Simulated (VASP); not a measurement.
# Mg2BeS3 (R-3m) in VASP: relaxation of cell and atoms with PBE

Aim: the relaxation of cell and atoms of Mg2BeS3 with PBE.

Program: VASP 6.6.1. These are calculated values, not measurements. Logs are shortened: lines on timing, memory, paths and dates and some standing lists are left out, and cuts for length are marked.

### Step 1. The cell of the first run

The structure is trigonal, space group R-3m (No. 166). The conventional cell has a = 5.031 Å, b = 5.031 Å, c = 18.042 Å, α = 90.00°, β = 90.00°, γ = 120.00°. Within 3.8 Å of Mg (site symmetry 3m) lie 3 S at 2.86 Å and 3 Be at 2.95 Å and 3 Mg at 3.10 Å. Within 3.9 Å of Be (site symmetry -3m) lie 6 Mg at 2.95 Å and 6 S at 3.34 Å. Within 3.4 Å of S (site symmetry 2/m) lie 4 S at 2.52 Å and 2 Mg at 2.86 Å and 2 Be at 3.34 Å.

The cell was generated, and may not be a known phase.

### Step 2. Relaxation of cell and atoms, PBE

Contents of INCAR:

```
SYSTEM = Mg2BeS3
  PREC = Accurate
  ENCUT = 600
  EDIFF = 1E-7
  ISMEAR = 0
  SIGMA = 0.15
  LREAL = .FALSE.
  LASPH = .TRUE.
  NELM = 120
  ALGO = Normal
  ISIF = 3
  LWAVE = .FALSE.
  LCHARG = .FALSE.
  GGA = PE
  IBRION = 2
  NSW = 36
  EDIFFG = -0.08
  GGA_COMPAT = .FALSE.
  NELMIN = 4
```

Contents of KPOINTS:

```
regular mesh
0
G
  3 3 3
  0 0 0
```

Contents of POSCAR:

```
Mg2BeS3
1.0
    2.5155600000      1.4523592400      6.0140265900
   -2.5155600000      1.4523592400      6.0140265900
    0.0000000000     -2.9047184900      6.0140265900
Mg Be S
2 1 3
Direct
    0.6966945600      0.6966945600      0.6966945600
    0.3033054400      0.3033054400      0.3033054400
    0.0000000000      0.0000000000      0.0000000000
    0.0000000000      0.0000000000      0.5000000000
    0.5000000000      0.0000000000      0.0000000000
    0.0000000000      0.5000000000      0.0000000000
```

Potentials or basis: VASP PAW PBE potentials, release 64 (Mg, Be, S).

Started as:

```sh
> cat potpaw_PBE.64/Mg/POTCAR potpaw_PBE.64/Be/POTCAR potpaw_PBE.64/S/POTCAR > POTCAR
> mpirun -np 1 vasp_std > vasp.out
```

OUTCAR:

```text
SYSTEM = Mg2BeS3
   PREC = Accurate
   ENCUT = 600
   EDIFF = 1E-7
   ISMEAR = 0
   LREAL = .FALSE.
   LASPH = .TRUE.
   NELM = 120
   ISIF = 3
   GGA = PE
   IBRION = 2
   NSW = 36
   EDIFFG = -0.08
   NELMIN = 4

 ion  position               nearest neighbor table
   1  0.697  0.697  0.697-   4 2.86   5 2.86   6 2.86   3 2.95   3 2.95   3 2.95   2 3.10   2 3.10
                             2 3.10
   2  0.303  0.303  0.303-   4 2.86   5 2.86   6 2.86   3 2.95   3 2.95   3 2.95   1 3.10   1 3.10
                             1 3.10
   3  0.000  0.000  0.000-   1 2.95   1 2.95   2 2.95   2 2.95   1 2.95   2 2.95
   4  0.000  0.000  0.500-   5 2.52   6 2.52   6 2.52   5 2.52   1 2.86   2 2.86
   5  0.500  0.000  0.000-   6 2.52   6 2.52   4 2.52   4 2.52   1 2.86   2 2.86
   6  0.000  0.500  0.000-   5 2.52   5 2.52   4 2.52   4 2.52   1 2.86   2 2.86

  LATTYP: Found a trigonal (rhomboedric) cell.
 ALAT       =     6.6787652527
 COS(alpha) =     0.7162688631

  Lattice vectors:

 A1 = (   2.5155600000,   1.4523592400,   6.0140265900)
 A2 = (  -2.5155600000,   1.4523592400,   6.0140265900)
 A3 = (   0.0000000000,  -2.9047184900,   6.0140265900)

Analysis of symmetry for initial positions (statically):
=====================================================================
 Subroutine PRICEL returns:
 Original cell was already a primitive cell.

 Routine SETGRP: Setting up the symmetry group for a
 trigonal (rhombohedral) supercell.

 Subroutine GETGRP returns: Found 12 space group operations
 (whereof 12 operations were pure point group operations)
 out of a pool of 12 trial point group operations.

The static configuration has the point symmetry D_3d.

Analysis of symmetry for dynamics (positions and initial velocities):
=====================================================================
 Subroutine PRICEL returns:
 Original cell was already a primitive cell.

 Routine SETGRP: Setting up the symmetry group for a
 trigonal (rhombohedral) supercell.

 Subroutine GETGRP returns: Found 12 space group operations
 (whereof 12 operations were pure point group operations)
 out of a pool of 12 trial point group operations.

The dynamic configuration has the point symmetry D_3d.

 Subroutine INISYM returns: Found 12 space group operations
 (whereof 12 operations are pure point group operations),
 and found     1 'primitive' translations

----------------------------------------------------------------------------------------
[... 85 lines left out ...]
   NSW    =     36    number of steps for IOM
   IBRION =      2    ionic relax: 0-MD 1-quasi-New 2-CG
   NFREE  =      1    steps in history (QN), initial steepest desc. (CG)
   ISIF   =      3    stress and relaxation
   ISYM   =      2    0-nonsym 1-usesym 2-fastsym
   POTIM  = 0.5000    time-step for ionic-motion
   TEBEG  =    0.0;   TEEND  =   0.0 temperature during run
   PSTRESS=    0.0 pullay stress
   NELECT =      24.0000    total number of electrons
   NUPDOWN=      -1.0000    fix difference up-down
   EMIN   =  10.00;   EMAX   =-10.00  energy-range for DOS
   EFERMI =   0.00;   METHOD = LEGACY
   ISMEAR =     0;   SIGMA  =   0.15  broadening in eV -4-tet -1-fermi 0-gaus
   EFERMI_NEDOS =   21; number of points for ismear=-14 and -15
   IALGO  =     38    algorithm
   IMIX   =      4    mixing-type and parameters
     AMIX     =   0.40;   BMIX     =  1.00
     AMIX_MAG =   1.60;   BMIX_MAG =  1.00
  volume/ion in A,a.u.               =      21.97       148.28
  Fermi-wavevector in a.u.,A,eV,Ry     =   0.927834  1.753351 11.712920  0.860875
  Thomas-Fermi vector in A             =   2.053946
   LORBIT       =      0    0 simple, 1 ext, 2 COOP (PROOUT), +10 PAW based schemes
   GGA     = PE    functional components
   LHFCALC =     F    Hartree Fock is set to
   AEXX    =    0.0000 exact exchange contribution
   IVDW    =     0    specifies the selected vdW correction
   LEPSILON=     F    determine dielectric tensor
   LRPA    =     F    only Hartree local field effects (RPA)
 conjugate gradient relaxation of ions
 non-spin polarized calculation
 Gauss-broadening in eV      SIGMA  =   0.15
  energy-cutoff  :      600.00
  volume of cell :      131.83
 maximum number of plane-waves:      4402
 NGX is ok and might be reduce to    54

--------------------------------------- Ionic step        1  -------------------------------------------

 number of electron      24.0000000 magnetization

 Free energy of the ion-electron system (eV)
  ---------------------------------------------------
  ext. energy  EPLUGINS =         0.00000000
  ---------------------------------------------------
  free energy    TOTEN  =       -15.94891553 eV

  energy without entropy =      -15.82896758  energy(sigma->0) =      -15.88894155

------------------------ aborting loop because EDIFF is reached ----------------------------------------

  FORCE on cell =-STRESS in cart. coord.  units (eV):
  Direction    XX          YY          ZZ          XY          YZ          ZX
  --------------------------------------------------------------------------------------
  -------------------------------------------------------------------------------------
  Total       -0.5550432     -0.5550432     -2.3065219      0.0000000      0.0000000      0.0000000
  in kB       -6.7454675     -6.7454675    -28.0312734      0.0000000      0.0000000      0.0000000
  external PRESSURE =     -13.8407362 kB  Pullay stress =       0.0000000 kB
[... 101 lines left out ...]
  FREE ENERGIE OF THE ION-ELECTRON SYSTEM (eV)
  ---------------------------------------------------
  free  energy   TOTEN  =       -16.0595785915 eV

  energy  without entropy=      -15.9465257707  energy(sigma->0) =      -16.00305218

[... ionic steps 4 to 7 ...]

--------------------------------------- Ionic step        8  -------------------------------------------

 number of electron      23.9999998 magnetization

------------------------ aborting loop because EDIFF is reached ----------------------------------------
[... 75 lines left out ...]
--------------------------------------- Ionic step       10  -------------------------------------------

 number of electron      24.0000002 magnetization

 Free energy of the ion-electron system (eV)
  ---------------------------------------------------
  ext. energy  EPLUGINS =         0.00000000
  ---------------------------------------------------
  free energy    TOTEN  =       -16.16248643 eV

  energy without entropy =      -16.03904825  energy(sigma->0) =      -16.10076734

 E-fermi :   3.2438     XC(G=0):  -8.6052

 val. band max:        3.2088574525   @ k =  -0.3333   0.3333   0.0000
 cond. band min:       3.3087905903   @ k =   0.3333  -0.0000   0.0000
 fundamental gap:      0.0999331378
 Fermi energy:         3.2438490196

 k-point     1 :       0.0000    0.0000    0.0000
  band No.  band energies     occupation
      1     -12.5837      2.00000
      2      -8.0740      2.00000
      3      -8.0740      2.00000
      4      -5.0733      2.00000
      5      -2.5666      2.00000
      6      -1.6763      2.00000
[... 136 lines left out ...]
  FREE ENERGIE OF THE ION-ELECTRON SYSTEM (eV)
  ---------------------------------------------------
  free  energy   TOTEN  =       -16.1624864324 eV

  energy  without entropy=      -16.0390482487  energy(sigma->0) =      -16.10076734

 reached required accuracy - stopping structural energy minimisation
```

OSZICAR:

```text
N       E                     dE             d eps       ncg     rms          rms(c)
DAV:   1     0.117587670315E+03    0.11759E+03   -0.10111E+04   192   0.136E+03
DAV:   2    -0.351261576300E+01   -0.12110E+03   -0.11860E+03   272   0.187E+02
DAV:   3    -0.159560355532E+02   -0.12443E+02   -0.12376E+02   248   0.687E+01
[... 108 lines left out ...]
DAV:   5    -0.161624785483E+02   -0.66780E-04   -0.76885E-04   216   0.181E-01    0.532E-02
DAV:   6    -0.161624846214E+02   -0.60731E-05   -0.37051E-05   248   0.366E-02    0.121E-02
DAV:   7    -0.161624859103E+02   -0.12889E-05   -0.55165E-06   216   0.143E-02    0.376E-03
DAV:   8    -0.161624863981E+02   -0.48774E-06   -0.10926E-06   224   0.672E-03    0.135E-03
DAV:   9    -0.161624864324E+02   -0.34342E-07   -0.14293E-07   160   0.208E-03
  10 F= -.16162486E+02 E0= -.16100767E+02  d E =-.182633E-01
```

CONTCAR:

```text
Mg2BeS3
   1.00000000000000
     2.5348440042405027    1.4634928650764540    5.9158379634160969
    -2.5348440042405027    1.4634928650764540    5.9158379634160969
     0.0000000000000000   -2.9269857400514785    5.9158379633772382
  Mg              Be              S
     2     1     3
Direct
     0.7093451444843797    0.7093451444843797    0.7093451444843915
     0.2906548555156204    0.2906548555156204    0.2906548555156088
     0.0000000000000000    0.0000000000000000    0.0000000000000000
     0.0000000000000000    0.0000000000000000    0.5000000000000000
     0.5000000000000000    0.0000000000000000    0.0000000000000000
     0.0000000000000000    0.5000000000000000    0.0000000000000000

  0.00000000E+00  0.00000000E+00  0.00000000E+00
  0.00000000E+00  0.00000000E+00  0.00000000E+00
  0.00000000E+00  0.00000000E+00  0.00000000E+00
  0.00000000E+00  0.00000000E+00  0.00000000E+00
  0.00000000E+00  0.00000000E+00  0.00000000E+00
  0.00000000E+00  0.00000000E+00  0.00000000E+00
```

It took 5.9 min on 1 thread of Intel Xeon (Emerald Rapids), shared host; peak memory 0.42 GiB.

What came out:

```
Free energy                           : -16.1625 eV
Relaxed volume                        : 21.95 Å³/atom
Relaxed cell                          : a = 6.600 Å, b = 6.600 Å, c = 6.600 Å, α = 45.17°, β = 45.17°, γ = 45.17°
Space group after relaxing (to 0.1 Å) : R-3m (No. 166)
Energy gained by relaxing             : 35.6 meV/atom
Ionic steps                           : 10
Pressure after relaxing               : 0.1 GPa
Largest force after relaxing          : 0.045 eV/Å
Band gap on the k mesh                : zero (bands 12 and 13 overlap by 2.06 eV)
```

Forces in eV/Å, atoms in the order of the input:
```
Mg   0.000  0.000  0.045
Mg   0.000  0.000 -0.045
Be   0.000  0.000  0.000
S    0.000  0.000  0.000
S    0.000  0.000  0.000
S    0.000  0.000  0.000
```

The path:
| step | energy change (eV) | largest force (eV/Å) | pressure (GPa) | volume (Å³) |
| --- | --- | --- | --- | --- |
| 1 | 0.0000 | 0.7067 | -1.38 | 131.83 |
| 2 | -0.0770 | 0.5982 | -0.16 | 128.24 |
| 3 | -0.1107 | 0.3735 | 1.71 | 123.78 |
| 4 | -0.1605 | 0.2150 | 1.21 | 125.94 |
| 5 | -0.1850 | 0.0354 | 0.88 | 128.29 |
| 6 | -0.1861 | 0.0452 | 0.80 | 129.12 |
| 7 | -0.1949 | 0.1248 | -0.39 | 132.29 |
| 8 | -0.1953 | 0.0966 | -0.18 | 131.71 |
| 9 | -0.2005 | 0.0894 | -0.13 | 131.72 |
| 10 | -0.2136 | 0.0453 | 0.07 | 131.68 |

Final structure:
```
CELL_PARAMETERS angstrom
2.53484 1.46349 5.91584
-2.53484 1.46349 5.91584
0.00000 -2.92699 5.91584
ATOMIC_POSITIONS crystal
Mg 0.70935 0.70935 0.70935
Mg 0.29065 0.29065 0.29065
Be 0.00000 0.00000 0.00000
S 0.00000 0.00000 0.50000
S 0.50000 0.00000 0.00000
S 0.00000 0.50000 0.00000
```

Caveat: the k points lie up to 0.49 Å⁻¹ apart in the final cell, too coarse for converged energies and pressures of a metal; the relaxation stopped at a loose force limit of 0.08 eV/Å, so its end isn't a converged minimum.

The gap in the log of VASP goes by the Fermi energy; the results here count the filled bands.